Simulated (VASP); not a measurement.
# Ga (Im-3m) in VASP: single point with PBEsol

Aim: the single point of Ga with PBEsol.

All numbers are computed with VASP 6.6.1; they aren't measurements. Logs are shortened: lines on timing, memory, paths and dates and some standing lists are left out, and cuts for length are marked.

## (1) The cell of the first run

Symmetry: Im-3m, No. 229, cubic system. The conventional cell has a = 3.295 Å, b = 3.295 Å, c = 3.295 Å, α = 90.00°, β = 90.00°, γ = 90.00°. Ga (site symmetry m-3m) has 14 Ga at 2.85 to 3.30 Å within 3.8 Å.

This isn't the form of Ga at room conditions, which is orthorhombic.

## (2) Single point, PBEsol

Contents of INCAR:

```
  ALGO = Normal
  EDIFF = 1E-6
  ENCUT = 500
  GGA = PS
  GGA_COMPAT = False
  ISIF = 2
  ISMEAR = 0
  LASPH = True
  LCHARG = False
  LREAL = False
  LWAVE = False
  NBANDS = 12
  NELM = 120
  PREC = Accurate
  SIGMA = 0.1
```

Contents of KPOINTS:

```
k-points
0
Gamma
  27 27 27
```

Contents of POSCAR:

```
Ga
1.0
   -1.6476899630      1.6476899630      1.6476899630
    1.6476899630     -1.6476899630      1.6476899630
    1.6476899630      1.6476899630     -1.6476899630
Ga
1
Direct
    0.0000000000      0.0000000000      0.0000000000
```

Potentials or basis: VASP PAW PBE potentials, release 64 (Ga_d).

Run with:

```bash
$ cat potpaw_PBE.64/Ga_d/POTCAR > POTCAR
$ mpirun -np 1 vasp_std > vasp.out
```

OUTCAR:

```text
EDIFF = 1E-6
   ENCUT = 500
   GGA = PS
   ISIF = 2
   ISMEAR = 0
   LASPH = True
   LREAL = False
   NELM = 120
   PREC = Accurate

 ion  position               nearest neighbor table
   1  0.000  0.000  0.000-

  LATTYP: Found a body centered cubic cell.
 ALAT       =     3.2953799260

  Lattice vectors:

 A1 = (  -1.6476899630,   1.6476899630,   1.6476899630)
 A2 = (   1.6476899630,  -1.6476899630,   1.6476899630)
 A3 = (   1.6476899630,   1.6476899630,  -1.6476899630)

Analysis of symmetry for initial positions (statically):
=====================================================================
 Subroutine PRICEL returns:
 Original cell was already a primitive cell.

 Routine SETGRP: Setting up the symmetry group for a
 body centered cubic supercell.

 Subroutine GETGRP returns: Found 48 space group operations
 (whereof 48 operations were pure point group operations)
 out of a pool of 48 trial point group operations.

The static configuration has the point symmetry O_h .

Analysis of symmetry for dynamics (positions and initial velocities):
=====================================================================
 Subroutine PRICEL returns:
 Original cell was already a primitive cell.

 Routine SETGRP: Setting up the symmetry group for a
 body centered cubic supercell.

 Subroutine GETGRP returns: Found 48 space group operations
 (whereof 48 operations were pure point group operations)
 out of a pool of 48 trial point group operations.

The dynamic configuration has the point symmetry O_h .

 Subroutine INISYM returns: Found 48 space group operations
 (whereof 48 operations are pure point group operations),
 and found     1 'primitive' translations

----------------------------------------------------------------------------------------

                                     Primitive cell

  volume of cell :      17.8931

  direct lattice vectors                    reciprocal lattice vectors
    -1.647689963  1.647689963  1.647689963     0.000000000  0.303455147  0.303455147
     1.647689963 -1.647689963  1.647689963     0.303455147  0.000000000  0.303455147
     1.647689963  1.647689963 -1.647689963     0.303455147  0.303455147  0.000000000

  length of vectors
     2.853882731  2.853882731  2.853882731     0.429150385  0.429150385  0.429150385

  position of ions in fractional coordinates (direct lattice)
     0.000000000  0.000000000  0.000000000

  ion indices of the primitive-cell ions
   primitive index   ion index
                 1           1

----------------------------------------------------------------------------------------

 KPOINTS: k-points

Automatic generation of k-mesh.
 Grid dimensions read from file:
 generate k-points for:   27   27   27

 Generating k-lattice:

  Cartesian coordinates                     Fractional coordinates (reciprocal lattice)
     0.000000000  0.011239080  0.011239080     0.037037037  0.000000000  0.000000000
     0.011239080  0.000000000  0.011239080     0.000000000  0.037037037  0.000000000
     0.011239080  0.011239080  0.000000000     0.000000000  0.000000000  0.037037037

  Length of vectors
     0.015894459  0.015894459  0.015894459

  Shift w.r.t. Gamma in fractional coordinates (k-lattice)
     0.000000000  0.000000000  0.000000000

 Subroutine IBZKPT returns following result:
 ===========================================

 Found    560 irreducible k-points:

 Following reciprocal coordinates:
            Coordinates               Weight
  0.000000  0.000000  0.000000      1.000000
  0.037037  0.000000  0.000000     12.000000
  0.074074  0.000000  0.000000     12.000000
  0.111111  0.000000  0.000000     12.000000
  0.148148  0.000000  0.000000     12.000000
  0.185185  0.000000  0.000000     12.000000
[... 16 lines left out ...]
  0.333333  0.037037  0.000000     48.000000
  0.370370  0.037037  0.000000     48.000000
 [... further k-points ...]
   k-points           NKPTS =    560   k-points in BZ     NKDIM =    560   number of bands    NBANDS=     12
   number of dos      NEDOS =    301   number of ions     NIONS =      1
   total plane-waves  NPLWV =  13824
   dimension x,y,z NGX =    24 NGY =   24 NGZ =   24
   dimension x,y,z NGXF=    48 NGYF=   48 NGZF=   48
   ions per type =               1
   NGX,Y,Z   is equivalent  to a cutoff of  13.98, 13.98, 13.98 a.u.
   NGXF,Y,Z  is equivalent  to a cutoff of  27.96, 27.96, 27.96 a.u.
 SYSTEM =  unknown system
   PREC   = accura    normal or accurate (medium, high low for compatibility)
   ISTART =      0    job   : 0-new  1-cont  2-samecut
   ICHARG =      2    charge: 1-file 2-atom 10-const
   ISPIN  =      1    spin polarized calculation?
   LNONCOLLINEAR =      F non collinear calculations
   LSORBIT =      F    spin-orbit coupling
   LASPH  =      T    aspherical Exc in radial PAW
   ENCUT  =  500.0 eV  36.75 Ry    6.06 a.u.   5.20  5.20  5.20*2*pi/ulx,y,z
   NELM   =    120;   NELMIN=  2; NELMDL= -5     # of ELM steps
   EDIFF  = 0.1E-05   stopping-criterion for ELM
   LREAL  =      F    real-space projection
[... 7 lines left out ...]
   TEBEG  =    0.0;   TEEND  =   0.0 temperature during run
   PSTRESS=    0.0 pullay stress
   NELECT =      13.0000    total number of electrons
   NUPDOWN=      -1.0000    fix difference up-down
   EMIN   =  10.00;   EMAX   =-10.00  energy-range for DOS
   EFERMI =   0.00;   METHOD = LEGACY
   ISMEAR =     0;   SIGMA  =   0.10  broadening in eV -4-tet -1-fermi 0-gaus
   EFERMI_NEDOS =   21; number of points for ismear=-14 and -15
   IALGO  =     38    algorithm
   IMIX   =      4    mixing-type and parameters
     AMIX     =   0.40;   BMIX     =  1.00
     AMIX_MAG =   1.60;   BMIX_MAG =  1.00
  volume/ion in A,a.u.               =      17.89       120.75
  Fermi-wavevector in a.u.,A,eV,Ry     =   1.471727  2.781160 29.469934  2.165979
  Thomas-Fermi vector in A             =   2.586827
   LORBIT       =      0    0 simple, 1 ext, 2 COOP (PROOUT), +10 PAW based schemes
   GGA     = PS    functional components
   LHFCALC =     F    Hartree Fock is set to
   AEXX    =    0.0000 exact exchange contribution
   IVDW    =     0    specifies the selected vdW correction
   LEPSILON=     F    determine dielectric tensor
   LRPA    =     F    only Hartree local field effects (RPA)
 non-spin polarized calculation
 Gauss-broadening in eV      SIGMA  =   0.10
  energy-cutoff  :      500.00
  volume of cell :       17.89
 maximum number of plane-waves:       468
 NGX is ok and might be reduce to    24

 number of electron      13.0000009 magnetization

 Free energy of the ion-electron system (eV)
  ---------------------------------------------------
  ext. energy  EPLUGINS =         0.00000000
  ---------------------------------------------------
  free energy    TOTEN  =        -3.31443263 eV

  energy without entropy =       -3.31288967  energy(sigma->0) =       -3.31366115

 E-fermi :   5.9241     XC(G=0): -11.4213

 val. band max:        5.9112518294   @ k =  -0.3333  -0.4444   0.1111
 cond. band min:       5.9348294673   @ k =   0.3333   0.0741   0.0000
 fundamental gap:      0.0235776379
 Fermi energy:         5.9241126049

 k-point     1 :       0.0000    0.0000    0.0000
  band No.  band energies     occupation
      1      -9.0112      2.00000
      2      -9.0112      2.00000
      3      -9.0112      2.00000
      4      -8.7969      2.00000
      5      -8.7969      2.00000
      6      -5.5554      2.00000
      7      19.1191      0.00000
      8      19.1191      0.00000
      9      19.1191      0.00000
     10      23.6279      0.00000
     11      23.6279      0.00000
     12      23.6280      0.00000

 k-point     2 :       0.0370    0.0000    0.0000
  band No.  band energies     occupation
      1      -9.0125      2.00000
      2      -9.0103      2.00000
      3      -9.0067      2.00000
      4      -8.7983      2.00000
      5      -8.7969      2.00000
      6      -5.5167      2.00000
      7      18.7191      0.00000
      8      18.8966      0.00000
      9      19.0475      0.00000
     10      22.7707      0.00000
     11      22.8776      0.00000
     12      23.6758      0.00000

 k-point     3 :       0.0741    0.0000    0.0000
  band No.  band energies     occupation
      1      -9.0165      2.00000
      2      -9.0078      2.00000
      3      -8.9935      2.00000
      4      -8.8022      2.00000
      5      -8.7969      2.00000
      6      -5.4002      2.00000
      7      17.6638      0.00000
      8      18.3524      0.00000
      9      18.8359      0.00000
     10      21.8902      0.00000
     11      22.0628      0.00000
     12      23.3397      0.00000
[... 286 lines left out ...]
 k-point    23 :       0.3333    0.0370    0.0000
  band No.  band energies     occupation
      1      -9.0884      2.00000
      2      -9.0515      2.00000
      3      -8.8206      2.00000
      4      -8.7959      2.00000
      5      -8.7374      2.00000
      6      -1.9603      2.00000
      7       6.5161      0.00000
      8      13.6617      0.00000
      9      15.4739      0.00000
     10      18.4560      0.00000
     11      19.0115      0.00000
     12      25.3412      0.00000

 k-point    24 :       0.3704    0.0370    0.0000
  band No.  band energies     occupation
      1      -9.0967      2.00000
      2      -9.0655      2.00000
      3      -8.8160      2.00000
      4      -8.7957      2.00000
      5      -8.7077      2.00000
      6      -1.1684      2.00000
      7       5.2092      2.00000
      8      13.3573      0.00000
      9      15.2247      0.00000
     10      18.2367      0.00000
     11      18.8147      0.00000
     12      26.0428      0.00000

 [... further k-points ...]

------------------------ aborting loop because EDIFF is reached ----------------------------------------

  FORCE on cell =-STRESS in cart. coord.  units (eV):
  Direction    XX          YY          ZZ          XY          YZ          ZX
  --------------------------------------------------------------------------------------
  -------------------------------------------------------------------------------------
  Total        0.0237162      0.0237162      0.0237162     -0.0000000      0.0000000      0.0000000
  in kB        2.1235796      2.1235796      2.1235796     -0.0000000      0.0000000      0.0000000
  external PRESSURE =       2.1235796 kB  Pullay stress =       0.0000000 kB

 VOLUME and BASIS-vectors are now :
 -----------------------------------------------------------------------------
  energy-cutoff  :      500.00
  volume of cell :       17.89
      direct lattice vectors                 reciprocal lattice vectors
    -1.647689963  1.647689963  1.647689963     0.000000000  0.303455147  0.303455147
     1.647689963 -1.647689963  1.647689963     0.303455147  0.000000000  0.303455147
     1.647689963  1.647689963 -1.647689963     0.303455147  0.303455147  0.000000000

 POSITION                                       TOTAL-FORCE (eV/Angst)
 -----------------------------------------------------------------------------------
      0.00000      0.00000      0.00000         0.000000      0.000000      0.000000
 -----------------------------------------------------------------------------------
    total drift:                               -0.000000      0.000000      0.000000

  FREE ENERGIE OF THE ION-ELECTRON SYSTEM (eV)
  ---------------------------------------------------
  free  energy   TOTEN  =        -3.3144326308 eV

  energy  without entropy=       -3.3128896652  energy(sigma->0) =       -3.31366115
```

Run time: 67 s. Hardware: 1 thread of AMD EPYC 7R43 (Zen 3), shared host; peak memory 0.19 GiB.

What came out:

```
Free energy            : -3.3144 eV
Pressure               : 0.2 GPa
Band gap on the k mesh : zero (an odd number of electrons rules out a gap without spin polarisation)
```

Levels at points of the mesh, in eV from the Fermi level:
| k point | band 4 | band 5 | band 6 | band 7 | band 8 | band 9 |
| --- | --- | --- | --- | --- | --- | --- |
| (0.00, 0.00, 0.00) | -14.72 | -14.72 | -11.48 | 13.19 | 13.19 | 13.19 |

Caveat: the PAW data sets were made with another functional, which shifts forces and pressure a little.

The gap in the log of VASP goes by the Fermi energy; the results here count the filled bands.